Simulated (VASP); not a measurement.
# Si (P6_3/mmc) in VASP: notebook

Si is run at these levels: LDA; tasks: single point.

All numbers are computed with VASP 6.6.1; they aren't measurements. Logs are shortened: lines on timing, memory, paths and dates and some standing lists are left out, and cuts for length are marked.

## Step 1: The cell of the first run

The structure is hexagonal, space group P6_3/mmc (No. 194). The conventional cell has a = 3.967 Å, b = 3.967 Å, c = 5.775 Å, α = 90.00°, β = 90.00°, γ = 120.00°. Within 2.6 Å of Si (site symmetry 3m) lie 4 Si at 1.88 to 2.50 Å.

This isn't the form of Si at room conditions, which is diamond.

## Step 2: Single point, LDA

File INCAR:

```
SYSTEM = Si
PREC     = Accurate       ! precision mode
ENCUT    = 520            ! plane-wave cutoff, eV
EDIFF    = 1E-6           ! SCF threshold, eV
ISMEAR   = 0              ! smearing method
SIGMA    = 0.03           ! smearing width, eV
LREAL    = .False.        ! projectors in reciprocal space
LASPH    = .True.         ! aspherical terms in the spheres
NELM     = 80             ! most SCF steps
ALGO     = Normal         ! electronic algorithm
ISIF     = 2              ! what is computed and relaxed
LWAVE    = .False.        ! write WAVECAR
LCHARG   = .False.        ! write CHGCAR
GGA      = CA             ! functional
NBANDS   = 16             ! bands
```

File KPOINTS:

```
regular mesh
0
Gamma
  12 12 6
  0 0 0
```

File POSCAR:

```
Si
1.0
    3.9671651941      0.0000000000      0.0000000000
   -1.9835825971      3.4356658391      0.0000000000
    0.0000000000      0.0000000000      5.7750023730
Si
4
Direct
    0.3333333333      0.6666666667      0.0868883759
    0.6666666667      0.3333333333      0.5868883759
    0.3333333333      0.6666666667      0.4131116241
    0.6666666667      0.3333333333      0.9131116241
```

Potentials or basis: VASP PAW LDA potentials, release 64 (Si).

Started as:

```
> cat potpaw_LDA.64/Si/POTCAR > POTCAR
> mpirun -np 1 vasp_std > vasp.out
```

OUTCAR:

```text
SYSTEM = Si
   PREC = Accurate
   ENCUT = 520
   EDIFF = 1E-6
   ISMEAR = 0
   LREAL = .False.
   LASPH = .True.
   NELM = 80
   ISIF = 2
   GGA = CA

 ion  position               nearest neighbor table
   1  0.333  0.667  0.087-   3 1.88   4 2.50   4 2.50   4 2.50
   2  0.667  0.333  0.587-   4 1.88   3 2.50   3 2.50   3 2.50
   3  0.333  0.667  0.413-   1 1.88   2 2.50   2 2.50   2 2.50
   4  0.667  0.333  0.913-   2 1.88   1 2.50   1 2.50   1 2.50

  LATTYP: Found a hexagonal cell.
 ALAT       =     3.9671651941
 C/A-ratio  =     1.4557000000

  Lattice vectors:

 A1 = (   3.9671651941,   0.0000000000,   0.0000000000)
 A2 = (  -1.9835825971,   3.4356658391,   0.0000000000)
 A3 = (   0.0000000000,   0.0000000000,   5.7750023730)

Analysis of symmetry for initial positions (statically):
=====================================================================
 Subroutine PRICEL returns:
 Original cell was already a primitive cell.

 Routine SETGRP: Setting up the symmetry group for a
 hexagonal supercell.

 Subroutine GETGRP returns: Found 24 space group operations
 (whereof 12 operations were pure point group operations)
 out of a pool of 24 trial point group operations.

The static configuration has the point symmetry D_3d.
 The point group associated with its full space group is D_6h.

Analysis of symmetry for dynamics (positions and initial velocities):
=====================================================================
 Subroutine PRICEL returns:
 Original cell was already a primitive cell.

 Routine SETGRP: Setting up the symmetry group for a
 hexagonal supercell.

 Subroutine GETGRP returns: Found 24 space group operations
 (whereof 12 operations were pure point group operations)
 out of a pool of 24 trial point group operations.

The dynamic configuration has the point symmetry D_3d.
 The point group associated with its full space group is D_6h.

 Subroutine INISYM returns: Found 24 space group operations
 (whereof 12 operations are pure point group operations),
 and found     1 'primitive' translations

----------------------------------------------------------------------------------------

                                     Primitive cell

  volume of cell :      78.7124

  direct lattice vectors                    reciprocal lattice vectors
     3.967165194  0.000000000  0.000000000     0.252069160  0.145532198  0.000000000
[... 88 lines left out ...]
   ENCUT  =  520.0 eV  38.22 Ry    6.18 a.u.   7.38  7.38 10.74*2*pi/ulx,y,z
   NELM   =     80;   NELMIN=  2; NELMDL= -5     # of ELM steps
   EDIFF  = 0.1E-05   stopping-criterion for ELM
   LREAL  =      F    real-space projection
   EDIFFG = 0.1E-04   stopping-criterion for IOM
   NSW    =      0    number of steps for IOM
   IBRION =     -1    ionic relax: 0-MD 1-quasi-New 2-CG
   NFREE  =      0    steps in history (QN), initial steepest desc. (CG)
   ISIF   =      2    stress and relaxation
   ISYM   =      2    0-nonsym 1-usesym 2-fastsym
   POTIM  = 0.5000    time-step for ionic-motion
   TEBEG  =    0.0;   TEEND  =   0.0 temperature during run
   PSTRESS=    0.0 pullay stress
   NELECT =      16.0000    total number of electrons
   NUPDOWN=      -1.0000    fix difference up-down
   EMIN   =  10.00;   EMAX   =-10.00  energy-range for DOS
   EFERMI =   0.00;   METHOD = LEGACY
   ISMEAR =     0;   SIGMA  =   0.03  broadening in eV -4-tet -1-fermi 0-gaus
   EFERMI_NEDOS =   21; number of points for ismear=-14 and -15
   IALGO  =     38    algorithm
   IMIX   =      4    mixing-type and parameters
     AMIX     =   0.40;   BMIX     =  1.00
     AMIX_MAG =   1.60;   BMIX_MAG =  1.00
  volume/ion in A,a.u.               =      19.68       132.79
  Fermi-wavevector in a.u.,A,eV,Ry     =   0.962573  1.818999 12.606436  0.926547
  Thomas-Fermi vector in A             =   2.092044
   LORBIT       =      0    0 simple, 1 ext, 2 COOP (PROOUT), +10 PAW based schemes
   GGA     = CA    functional components
   LHFCALC =     F    Hartree Fock is set to
   AEXX    =    0.0000 exact exchange contribution
   IVDW    =     0    specifies the selected vdW correction
   LEPSILON=     F    determine dielectric tensor
   LRPA    =     F    only Hartree local field effects (RPA)
 non-spin polarized calculation
 Gauss-broadening in eV      SIGMA  =   0.03
  energy-cutoff  :      520.00
  volume of cell :       78.71
 maximum number of plane-waves:      2157
 NGX is ok and might be reduce to    30

 number of electron      15.9999999 magnetization

 Free energy of the ion-electron system (eV)
  ---------------------------------------------------
  ext. energy  EPLUGINS =         0.00000000
  ---------------------------------------------------
  free energy    TOTEN  =       -19.85975888 eV

  energy without entropy =      -19.85954193  energy(sigma->0) =      -19.85965040

 E-fermi :   6.2741     XC(G=0):  -9.6346

 val. band max:        6.2335378012   @ k =   0.2500   0.0000   0.0000
 cond. band min:       6.2809017296   @ k =   0.4167   0.0000   0.0000
 fundamental gap:      0.0473639285
 Fermi energy:         6.2741359778

 k-point     1 :       0.0000    0.0000    0.0000
  band No.  band energies     occupation
      1      -6.4502      2.00000
      2      -2.6783      2.00000
      3      -2.4469      2.00000
      4       3.9404      2.00000
      5       3.9404      2.00000
      6       4.6008      2.00000
[... 433 lines left out ...]
      3      -1.0656      2.00000
      4       1.3125      2.00000
      5       1.7506      2.00000
      6       2.9496      2.00000
[... 8 lines left out ...]
     15      12.9128      0.00000
     16      13.0107      0.00000

 [... further k-points ...]
[... 5 lines left out ...]
  --------------------------------------------------------------------------------------
  -------------------------------------------------------------------------------------
  Total       -6.2006085     -6.2006085     35.9314465      0.0000000      0.0000000      0.0000000
  in kB     -126.2122538   -126.2122538    731.3780379      0.0000000      0.0000000      0.0000000
  external PRESSURE =     159.6511768 kB  Pullay stress =       0.0000000 kB

 VOLUME and BASIS-vectors are now :
 -----------------------------------------------------------------------------
  energy-cutoff  :      520.00
  volume of cell :       78.71
      direct lattice vectors                 reciprocal lattice vectors
     3.967165194  0.000000000  0.000000000     0.252069160  0.145532198  0.000000000
    -1.983582597  3.435665839  0.000000000     0.000000000  0.291064395  0.000000000
     0.000000000  0.000000000  5.775002373     0.000000000  0.000000000  0.173160102

 POSITION                                       TOTAL-FORCE (eV/Angst)
 -----------------------------------------------------------------------------------
     -0.00000      2.29044      0.50178        -0.000000     -0.000000    -10.774183
      1.98358      1.14522      3.38928         0.000000      0.000000    -10.774183
     -0.00000      2.29044      2.38572        -0.000000     -0.000000     10.774183
      1.98358      1.14522      5.27322         0.000000      0.000000     10.774183
 -----------------------------------------------------------------------------------
    total drift:                               -0.000000      0.000000      0.000000

  FREE ENERGIE OF THE ION-ELECTRON SYSTEM (eV)
  ---------------------------------------------------
  free  energy   TOTEN  =       -19.8597588783 eV

  energy  without entropy=      -19.8595419280  energy(sigma->0) =      -19.85965040
```

stdout:

```text
POSCAR found type information on POSCAR Si
 POSCAR found :  1 types and       4 ions
 scaLAPACK will be used
 LDA part: xc-table for (Slater(with rela. corr.)+CA(PZ))
 , standard interpolation
 POSCAR, INCAR and KPOINTS ok, starting setup
 FFT: planning ... GRIDC
 FFT: planning ... GRID_SOFT
 FFT: planning ... GRID
 WAVECAR not read
 entering main loop
```

Run time: 44 s. Hardware: 1 thread of AMD EPYC 9R45 (Zen 5), shared host; peak memory 0.17 GiB.

What came out:

| Quantity | Value |
| --- | --- |
| Free energy | -19.8598 eV |
| Pressure | 16.0 GPa |
| Largest force | 10.774 eV/Å |
| Band gap on the k mesh | zero (bands 8 and 9 overlap by 0.92 eV) |

Forces in eV/Å, atoms in the order of the input:
```
Si    0.000   0.000 -10.774
Si    0.000   0.000 -10.774
Si    0.000   0.000  10.774
Si    0.000   0.000  10.774
```

Stress tensor (GPa, compression positive):
```
-12.62   0.00   0.00
  0.00 -12.62   0.00
  0.00   0.00  73.14
```

Levels at points of the mesh, in eV from the Fermi level:
```
           k point  band 4  band 5  band 6  band 7  band 8  band 9  band 10  band 11  band 12  band 13
(0.00, 0.00, 0.00)   -2.33   -2.33   -1.67    0.10    0.45    0.45     0.75     0.75     2.81     4.76
(0.50, 0.00, 0.00)   -5.58   -5.02   -4.07   -3.67   -0.56   -0.05     1.05     1.82     2.75     6.02
(0.00, 0.00, 0.50)   -4.66   -1.48   -1.48   -1.48   -1.48    1.42     1.42     2.54     2.54     2.54
(0.50, 0.00, 0.50)   -7.17   -2.73   -2.73   -2.62   -2.62    0.50     0.50     2.39     2.39     4.87
```

Caveat: the stress differs along the axes, from -13 to 73 GPa; forces of over 1 eV/Å act on the atoms, so gaps and moduli don't describe the material at rest.

## Step 3: Single point, LDA

File INCAR:

```
SYSTEM = Si
PREC = Accurate
ENCUT = 520
EDIFF = 1E-6
ISMEAR = 0
SIGMA = 0.03
LREAL = .FALSE.
LASPH = .TRUE.
NELM = 80
ALGO = Normal
ISIF = 2
LWAVE = .FALSE.
LCHARG = .TRUE.
LELF = .TRUE.
LVHAR = .TRUE.
NBANDS = 16
```

File KPOINTS:

```
regular mesh
0
G
  12 12 6
  0 0 0
```

File POSCAR:

```
Si
1.0
    3.9671651941      0.0000000000      0.0000000000
   -1.9835825971      3.4356658391      0.0000000000
    0.0000000000      0.0000000000      5.7750023730
Si
4
Direct
    0.3333333333      0.6666666667      0.0773474439
    0.6666666667      0.3333333333      0.5773474439
    0.3333333333      0.6666666667      0.4226525561
    0.6666666667      0.3333333333      0.9226525561
```

Potentials or basis: VASP PAW LDA potentials, release 64 (Si).

Started as:

```
> cat potpaw_LDA.64/Si/POTCAR > POTCAR
> mpirun -np 1 vasp_std > vasp.out
```

OUTCAR:

```text
SYSTEM = Si
   PREC = Accurate
   ENCUT = 520
   EDIFF = 1E-6
   ISMEAR = 0
   LREAL = .FALSE.
   LASPH = .TRUE.
   NELM = 80
   ISIF = 2

 ion  position               nearest neighbor table
   1  0.333  0.667  0.077-   3 1.99   4 2.46   4 2.46   4 2.46
   2  0.667  0.333  0.577-   4 1.99   3 2.46   3 2.46   3 2.46
   3  0.333  0.667  0.423-   1 1.99   2 2.46   2 2.46   2 2.46
   4  0.667  0.333  0.923-   2 1.99   1 2.46   1 2.46   1 2.46

  LATTYP: Found a hexagonal cell.
 ALAT       =     3.9671651941
 C/A-ratio  =     1.4557000000

  Lattice vectors:

[... 647 lines left out ...]

 [... further k-points ...]
[... 5 lines left out ...]
  --------------------------------------------------------------------------------------
  -------------------------------------------------------------------------------------
  Total       -5.5678882     -5.5678882     24.2014003      0.0000000      0.0000000     -0.0000000
  in kB     -113.3333479   -113.3333479    492.6150875      0.0000000      0.0000000     -0.0000000
  external PRESSURE =      88.6494639 kB  Pullay stress =       0.0000000 kB

 VOLUME and BASIS-vectors are now :
 -----------------------------------------------------------------------------
  energy-cutoff  :      520.00
  volume of cell :       78.71
      direct lattice vectors                 reciprocal lattice vectors
     3.967165194  0.000000000  0.000000000     0.252069160  0.145532198  0.000000000
    -1.983582597  3.435665839  0.000000000     0.000000000  0.291064395  0.000000000
     0.000000000  0.000000000  5.775002373     0.000000000  0.000000000  0.173160102

 POSITION                                       TOTAL-FORCE (eV/Angst)
 -----------------------------------------------------------------------------------
     -0.00000      2.29044      0.44668        -0.000000     -0.000000     -6.530958
      1.98358      1.14522      3.33418         0.000000     -0.000000     -6.530958
     -0.00000      2.29044      2.44082        -0.000000      0.000000      6.530958
      1.98358      1.14522      5.32832         0.000000      0.000000      6.530958
 -----------------------------------------------------------------------------------
    total drift:                                0.000000     -0.000000      0.000000

  FREE ENERGIE OF THE ION-ELECTRON SYSTEM (eV)
  ---------------------------------------------------
  free  energy   TOTEN  =       -21.7429826000 eV

  energy  without entropy=      -21.7427256499  energy(sigma->0) =      -21.74285412
```

OSZICAR:

```text
N       E                     dE             d eps       ncg     rms          rms(c)
DAV:   1     0.270509119466E+02    0.27051E+02   -0.59492E+03  2432   0.818E+02
DAV:   2    -0.205674709194E+02   -0.47618E+02   -0.43315E+02  3312   0.125E+02
DAV:   3    -0.225299237617E+02   -0.19625E+01   -0.19477E+01  3336   0.237E+01
DAV:   4    -0.225558070144E+02   -0.25883E-01   -0.25877E-01  3000   0.350E+00
DAV:   5    -0.225563314138E+02   -0.52440E-03   -0.52436E-03  3368   0.469E-01    0.802E+00
DAV:   6    -0.219539855142E+02    0.60235E+00   -0.36419E-01  2848   0.320E+00    0.465E+00
DAV:   7    -0.217446111179E+02    0.20937E+00   -0.60630E-01  3048   0.385E+00    0.723E-01
DAV:   8    -0.217428616576E+02    0.17495E-02   -0.61294E-02  2864   0.150E+00    0.509E-01
DAV:   9    -0.217434398109E+02   -0.57815E-03   -0.16466E-03  3296   0.236E-01    0.172E-01
DAV:  10    -0.217429809005E+02    0.45891E-03   -0.16785E-03  3008   0.222E-01    0.310E-02
DAV:  11    -0.217429815662E+02   -0.66565E-06   -0.18380E-04  3024   0.809E-02    0.494E-02
DAV:  12    -0.217429832741E+02   -0.17079E-05   -0.11655E-05  3232   0.197E-02    0.640E-02
DAV:  13    -0.217429826000E+02    0.67407E-06   -0.22523E-06  2776   0.929E-03
   1 F= -.21742983E+02 E0= -.21742854E+02  d E =-.256950E-03
```

Wall time 49 s (1 thread of AMD EPYC 9R45 (Zen 5), shared host); peak memory 0.17 GiB.

Results:

```
Free energy            : -21.7430 eV
Pressure               : 8.9 GPa
Largest force          : 6.531 eV/Å
Band gap on the k mesh : zero (bands 8 and 9 overlap by 0.63 eV)
```

Forces in eV/Å, atoms in the order of the input:
```
Si   0.000  0.000 -6.531
Si   0.000  0.000 -6.531
Si   0.000  0.000  6.531
Si   0.000  0.000  6.531
```

Stress tensor (GPa, compression positive):
```
-11.33   0.00   0.00
  0.00 -11.33   0.00
  0.00   0.00  49.26
```

Caveat: the stress differs along the axes, from -11 to 49 GPa; semilocal functionals underestimate gaps, and a narrow one can read as zero; forces of over 1 eV/Å act on the atoms, so gaps and moduli don't describe the material at rest.

## Step 4: Single point, LDA

Edit INCAR of step 3 so:

```diff
@@ -8,3 +8,3 @@
 LASPH = .TRUE.
-NELM = 80
+NELM = 100
 ALGO = Normal
```

File KPOINTS:

```
Automatic mesh
0
G
  12 12 6
  0 0 0
```

File POSCAR:

```
Si
1.0
    4.0952913888      0.0000000000      0.0000000000
   -2.0476456944      3.5466263786      0.0000000000
    0.0000000000      0.0000000000      5.4192990949
Si
4
Direct
    0.3333333333      0.6666666667      0.0773474439
    0.6666666667      0.3333333333      0.5773474439
    0.3333333333      0.6666666667      0.4226525561
    0.6666666667      0.3333333333      0.9226525561
```

Started as:

```
> cat potpaw_LDA.64/Si/POTCAR > POTCAR
> mpirun -np 1 vasp_std > vasp.out
```

Run time: 40 s. Hardware: 1 thread of AMD EPYC 9R45 (Zen 5), shared host; peak memory 0.16 GiB.

Results (log left out):

```
Free energy            : -19.2175 eV
Pressure               : 18.8 GPa
Largest force          : 10.746 eV/Å
Band gap on the k mesh : zero (bands 8 and 9 overlap by 0.72 eV)
```

Forces on the atoms (eV/Å):
```
Si    0.000   0.000 -10.746
Si    0.000   0.000 -10.746
Si    0.000   0.000  10.746
Si    0.000   0.000  10.746
```

Stress tensor (GPa, compression positive):
```
-15.11   0.00   0.00
  0.00 -15.11   0.00
  0.00   0.00  86.64
```

Levels at points of the mesh, in eV from the Fermi level:
```
           k point  band 5  band 6  band 7  band 8  band 9  band 10  band 11  band 12
(0.00, 0.00, 0.00)   -2.60   -1.00   -0.72    0.49    0.49     0.92     0.92     2.75
(0.50, 0.00, 0.00)   -4.42   -3.80   -3.59   -0.31   -0.23     1.49     2.72     3.15
(0.00, 0.00, 0.50)   -1.60   -1.60   -1.60   -1.60    1.13     1.13     2.54     2.54
(0.50, 0.00, 0.50)   -2.72   -2.72   -1.78   -1.78    0.88     0.88     3.33     3.33
```

Caveat: the stress differs along the axes, from -15 to 87 GPa; semilocal functionals underestimate gaps, and a narrow one can read as zero; forces of over 1 eV/Å act on the atoms, so gaps and moduli don't describe the material at rest.

## Step 5: Summary

```tsv
cell	gap on the mesh (eV)	pressure (GPa)	largest force (eV/Å)
a = 3.967, b = 3.967, c = 5.775 Å, angles 90.0, 90.0, 120.0°, 4 atoms, atomic positions A	none	16.0	10.77
a = 3.967, b = 3.967, c = 5.775 Å, angles 90.0, 90.0, 120.0°, 4 atoms, atomic positions B	none	8.9	6.53
a = 4.095, b = 4.095, c = 5.419 Å, angles 90.0, 90.0, 120.0°, 4 atoms, atomic positions B	none	18.8	10.75
```

Alike in all rows: task single point; level LDA; potentials or basis VASP PAW LDA potentials, release 64 (Si); no spin polarisation; k mesh 12 × 12 × 6; cutoff (eV) 520; smearing gaussian 0.03 eV.

Caveats: forces of over 1 eV/Å act on the atoms, so gaps and moduli don't describe the material at rest; semilocal functionals underestimate gaps, and a narrow one can read as zero (at least some runs); the stress differs along the axes, from -13 to 73 GPa (at least some runs); the stress differs along the axes, from -11 to 49 GPa (at least some runs); the stress differs along the axes, from -15 to 87 GPa (at least some runs).

Absolute energies hang on the potentials; compare differences alone.

The gap in the log of VASP goes by the Fermi energy; the results here count the filled bands.